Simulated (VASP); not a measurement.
# SnTeS4 (Cmmm) in VASP: a series of runs

SnTeS4 is run at these levels: PBE; tasks: relaxation of cell and atoms, single point.

All numbers are computed with VASP 6.6.1; they aren't measurements. Logs are shortened: lines on timing, memory, paths and dates and some standing lists are left out, and cuts for length are marked.

## Step 1: The cell of the first run

Symmetry: Cmmm, No. 65, orthorhombic system. Conventional cell: a = 8.500 Å, b = 8.500 Å, c = 3.950 Å, α = 90.00°, β = 90.00°, γ = 90.00°. Within 3.4 Å of Sn (site symmetry mmm) lie 6 S at 2.58 to 2.59 Å. Te (site symmetry mmm) has 6 S at 2.58 to 2.59 Å within 3.4 Å. S (site symmetry m2m) has 2 Te at 2.58 Å and 1 Sn at 2.59 Å and 1 S at 3.31 Å within 3.4 Å. S (site symmetry 2mm) has 2 Sn at 2.58 Å and 1 Te at 2.59 Å and 1 S at 3.31 Å within 3.4 Å.

## Step 2: Relaxation of cell and atoms, PBE

File INCAR:

```
SYSTEM = SnTeS4
PREC = Accurate
ENCUT = 500
EDIFF = 1E-7
ISMEAR = 0
SIGMA = 0.15
LREAL = .False.
LASPH = .True.
NELM = 120
ALGO = Normal
ISIF = 3
LWAVE = .False.
LCHARG = .False.
GGA = PE
IBRION = 2
NSW = 36
EDIFFG = -0.08
GGA_COMPAT = .False.
NELMIN = 4
```

File KPOINTS:

```
Automatic mesh
0
Gamma
  2 2 3
  0 0 0
```

File POSCAR:

```
SnTeS4
1.0
    4.2500000000     -4.2500000000      0.0000000000
    4.2500000000      4.2500000000      0.0000000000
    0.0000000000      0.0000000000      3.9500000000
Sn Te S
1 1 4
Direct
    0.0000000000      0.0000000000      0.0000000000
    0.5000000000      0.5000000000      0.5000000000
    0.3050000000      0.3050000000      0.0000000000
    0.6950000000      0.6950000000      0.0000000000
    0.1950000000      0.8050000000      0.5000000000
    0.8050000000      0.1950000000      0.5000000000
```

Potentials or basis: VASP PAW PBE potentials, release 64 (Sn_d, Te, S).

Launch:

```
cat potpaw_PBE.64/Sn_d/POTCAR potpaw_PBE.64/Te/POTCAR potpaw_PBE.64/S/POTCAR > POTCAR
mpirun -np 1 vasp_std > vasp.out
```

OUTCAR:

```text
SYSTEM = SnTeS4
   PREC = Accurate
   ENCUT = 500
   EDIFF = 1E-7
   ISMEAR = 0
   LREAL = .False.
   LASPH = .True.
   NELM = 120
   ISIF = 3
   GGA = PE
   IBRION = 2
   NSW = 36
   EDIFFG = -0.08
   NELMIN = 4

 ion  position               nearest neighbor table
   1  0.000  0.000  0.000-   5 2.58   6 2.58   5 2.58   6 2.58   3 2.59   4 2.59
   2  0.500  0.500  0.500-   3 2.58   4 2.58   3 2.58   4 2.58   5 2.59   6 2.59
   3  0.305  0.305  0.000-   2 2.58   2 2.58   1 2.59
   4  0.695  0.695  0.000-   2 2.58   2 2.58   1 2.59
   5  0.195  0.805  0.500-   1 2.58   1 2.58   2 2.59
   6  0.805  0.195  0.500-   1 2.58   1 2.58   2 2.59

  LATTYP: Found a simple tetragonal cell.
 ALAT       =     6.0104076401
 C/A-ratio  =     0.6571933613

  Lattice vectors:

 A1 = (   4.2500000000,  -4.2500000000,   0.0000000000)
 A2 = (   4.2500000000,   4.2500000000,   0.0000000000)
 A3 = (   0.0000000000,   0.0000000000,   3.9500000000)

Analysis of symmetry for initial positions (statically):
=====================================================================
 Subroutine PRICEL returns:
 Original cell was already a primitive cell.

 Routine SETGRP: Setting up the symmetry group for a
 simple tetragonal supercell.

 Subroutine GETGRP returns: Found  8 space group operations
 (whereof  8 operations were pure point group operations)
 out of a pool of 16 trial point group operations.

The static configuration has the point symmetry D_2h.

Analysis of symmetry for dynamics (positions and initial velocities):
=====================================================================
 Subroutine PRICEL returns:
 Original cell was already a primitive cell.

 Routine SETGRP: Setting up the symmetry group for a
 simple tetragonal supercell.

 Subroutine GETGRP returns: Found  8 space group operations
 (whereof  8 operations were pure point group operations)
 out of a pool of 16 trial point group operations.

The dynamic configuration has the point symmetry D_2h.

 Subroutine INISYM returns: Found  8 space group operations
 (whereof  8 operations are pure point group operations),
 and found     1 'primitive' translations

----------------------------------------------------------------------------------------

                                     Primitive cell

  volume of cell :     142.6938

  direct lattice vectors                    reciprocal lattice vectors
     4.250000000 -4.250000000  0.000000000     0.117647059 -0.117647059  0.000000000
     4.250000000  4.250000000  0.000000000     0.117647059  0.117647059  0.000000000
     0.000000000  0.000000000  3.950000000     0.000000000  0.000000000  0.253164557
[... 80 lines left out ...]
   ISYM   =      2    0-nonsym 1-usesym 2-fastsym
   POTIM  = 0.5000    time-step for ionic-motion
   TEBEG  =    0.0;   TEEND  =   0.0 temperature during run
   PSTRESS=    0.0 pullay stress
   NELECT =      44.0000    total number of electrons
   NUPDOWN=      -1.0000    fix difference up-down
   EMIN   =  10.00;   EMAX   =-10.00  energy-range for DOS
   EFERMI =   0.00;   METHOD = LEGACY
   ISMEAR =     0;   SIGMA  =   0.15  broadening in eV -4-tet -1-fermi 0-gaus
   EFERMI_NEDOS =   21; number of points for ismear=-14 and -15
   IALGO  =     38    algorithm
   IMIX   =      4    mixing-type and parameters
     AMIX     =   0.40;   BMIX     =  1.00
     AMIX_MAG =   1.60;   BMIX_MAG =  1.00
  volume/ion in A,a.u.               =      23.78       160.49
  Fermi-wavevector in a.u.,A,eV,Ry     =   1.106006  2.090048 16.643311  1.223249
  Thomas-Fermi vector in A             =   2.242501
   LORBIT       =      0    0 simple, 1 ext, 2 COOP (PROOUT), +10 PAW based schemes
   GGA     = PE    functional components
   LHFCALC =     F    Hartree Fock is set to
   AEXX    =    0.0000 exact exchange contribution
   IVDW    =     0    specifies the selected vdW correction
   LEPSILON=     F    determine dielectric tensor
   LRPA    =     F    only Hartree local field effects (RPA)
 conjugate gradient relaxation of ions
 non-spin polarized calculation
 Gauss-broadening in eV      SIGMA  =   0.15
  energy-cutoff  :      500.00
  volume of cell :      142.69
 maximum number of plane-waves:      3640
 NGX is ok and might be reduce to    48

--------------------------------------- Ionic step        1  -------------------------------------------

 number of electron      44.0000006 magnetization

 Free energy of the ion-electron system (eV)
  ---------------------------------------------------
  ext. energy  EPLUGINS =         0.00000000
  ---------------------------------------------------
  free energy    TOTEN  =       -22.82059697 eV

  energy without entropy =      -22.78509526  energy(sigma->0) =      -22.80284611

------------------------ aborting loop because EDIFF is reached ----------------------------------------

  FORCE on cell =-STRESS in cart. coord.  units (eV):
  Direction    XX          YY          ZZ          XY          YZ          ZX
  --------------------------------------------------------------------------------------
  -------------------------------------------------------------------------------------
  Total        4.3743657      3.7727958      4.0450534     -0.0000000      0.0000000      0.0000000
  in kB       49.1157428     42.3612655     45.4181967     -0.0000000      0.0000000      0.0000000
  external PRESSURE =      45.6317350 kB  Pullay stress =       0.0000000 kB
[... 27 lines left out ...]
--------------------------------------- Ionic step        2  -------------------------------------------

 number of electron      43.9999989 magnetization

 E-fermi :   3.8322     XC(G=0):  -8.9748

 val. band max:        3.7577290628   @ k =   0.5000   0.0000   0.3333
 cond. band min:       4.0276213216   @ k =   0.0000   0.0000   0.0000
 fundamental gap:      0.2698922589
 Fermi energy:         3.8322463377

 k-point     1 :       0.0000    0.0000    0.0000
  band No.  band energies     occupation
      1     -17.7352      2.00000
      2     -17.6855      2.00000
      3     -17.6695      2.00000
      4     -17.6645      2.00000
      5     -17.6457      2.00000
      6     -10.4356      2.00000
[... 362 lines left out ...]
--------------------------------------- Ionic step        7  -------------------------------------------

 number of electron      43.9999989 magnetization

 Free energy of the ion-electron system (eV)
  ---------------------------------------------------
  ext. energy  EPLUGINS =         0.00000000
  ---------------------------------------------------
  free energy    TOTEN  =       -22.99285498 eV

  energy without entropy =      -22.96669452  energy(sigma->0) =      -22.97977475

 E-fermi :   4.1338     XC(G=0):  -9.0768

 val. band max:        4.1028924912   @ k =   0.5000   0.0000   0.0000
 cond. band min:       4.2862030563   @ k =   0.0000   0.0000   0.0000
 fundamental gap:      0.1833105651
 Fermi energy:         4.1337689063

 k-point     1 :       0.0000    0.0000    0.0000
  band No.  band energies     occupation
      1     -17.4988      2.00000
      2     -17.4353      2.00000
      3     -17.4076      2.00000
      4     -17.4066      2.00000
      5     -17.3870      2.00000
      6     -10.3278      2.00000
[... 196 lines left out ...]
  FREE ENERGIE OF THE ION-ELECTRON SYSTEM (eV)
  ---------------------------------------------------
  free  energy   TOTEN  =       -22.9928549840 eV

  energy  without entropy=      -22.9666945160  energy(sigma->0) =      -22.97977475

 reached required accuracy - stopping structural energy minimisation
```

CONTCAR:

```text
SnTeS4
   1.00000000000000
     4.4209861649419171   -4.3913860373796885    0.0000000000000000
     4.4209861649419171    4.3913860373796885    0.0000000000000000
     0.0000000000000000    0.0000000000000000    3.9442103846223113
  Sn              Te              S
     1     1     4
Direct
     0.0000000000000000    0.0000000000000000    0.0000000000000000
     0.5000000000000000    0.5000000000000000    0.5000000000000000
     0.2993925203428724    0.2993925203428724    0.0000000000000000
     0.7006074796571276    0.7006074796571276    0.0000000000000000
     0.1901957510804539    0.8098042489195461    0.5000000000000000
     0.8098042489195461    0.1901957510804539    0.5000000000000000

  0.00000000E+00  0.00000000E+00  0.00000000E+00
  0.00000000E+00  0.00000000E+00  0.00000000E+00
  0.00000000E+00  0.00000000E+00  0.00000000E+00
  0.00000000E+00  0.00000000E+00  0.00000000E+00
  0.00000000E+00  0.00000000E+00  0.00000000E+00
  0.00000000E+00  0.00000000E+00  0.00000000E+00
```

Wall time 3.2 min (1 thread of Intel Xeon 8481C, shared host); peak memory 0.27 GiB.

What came out:

```
Free energy                           : -22.9929 eV
Relaxed volume                        : 25.52 Å³/atom
Relaxed cell                          : a = 6.231 Å, b = 6.231 Å, c = 3.944 Å, α = 90.00°, β = 90.00°, γ = 89.62°
Space group after relaxing (to 0.1 Å) : Cmmm (No. 65)
Energy gained by relaxing             : 28.7 meV/atom
Ionic steps                           : 7
Pressure after relaxing               : -0.1 GPa
Largest force after relaxing          : 0.067 eV/Å
Band gap on the k mesh                : zero (bands 22 and 23 overlap by 0.18 eV)
```

Forces on the atoms (eV/Å):
```
Sn   0.000  0.000  0.000
Te   0.000  0.000  0.000
S   -0.005  0.000  0.000
S    0.005  0.000  0.000
S    0.000 -0.067  0.000
S    0.000  0.067  0.000
```

Stress tensor (GPa, compression positive):
```
 0.04  0.00  0.00
 0.00  0.07  0.00
 0.00  0.00 -0.33
```

The path:
| step | energy change (eV) | largest force (eV/Å) | pressure (GPa) | volume (Å³) |
| --- | --- | --- | --- | --- |
| 1 | 0.0000 | 0.5134 | 4.56 | 142.69 |
| 2 | -0.1154 | 0.2709 | -1.93 | 157.14 |
| 3 | -0.1429 | 0.2621 | -0.17 | 152.48 |
| 4 | -0.1571 | 0.1256 | -0.10 | 152.53 |
| 5 | -0.1683 | 0.1165 | 0.10 | 152.60 |
| 6 | -0.1683 | 0.1328 | 0.11 | 152.60 |
| 7 | -0.1723 | 0.0670 | -0.07 | 153.15 |

Final structure:
```xyz
6
Lattice="4.4210 -4.3914 0.0000 4.4210 4.3914 0.0000 0.0000 0.0000 3.9442" Properties=species:S:1:pos:R:3 pbc="T T T"
Sn    0.0000    0.0000    0.0000
Te    4.4210    0.0000    1.9721
S     2.6472    0.0000    0.0000
S     6.1948    0.0000    0.0000
S     4.4210    2.7209    1.9721
S     4.4210   -2.7209    1.9721
```

Caveat: the k points lie up to 0.53 Å⁻¹ apart in the final cell; semilocal functionals underestimate gaps, and a narrow one can read as zero; spin-orbit coupling is left out, which moves the levels of the heavy elements; the relaxation stopped at a loose force limit of 0.08 eV/Å, so its end isn't a converged minimum.

[end of part 1 of 2]

The gap in the log of VASP goes by the Fermi energy; the results here count the filled bands.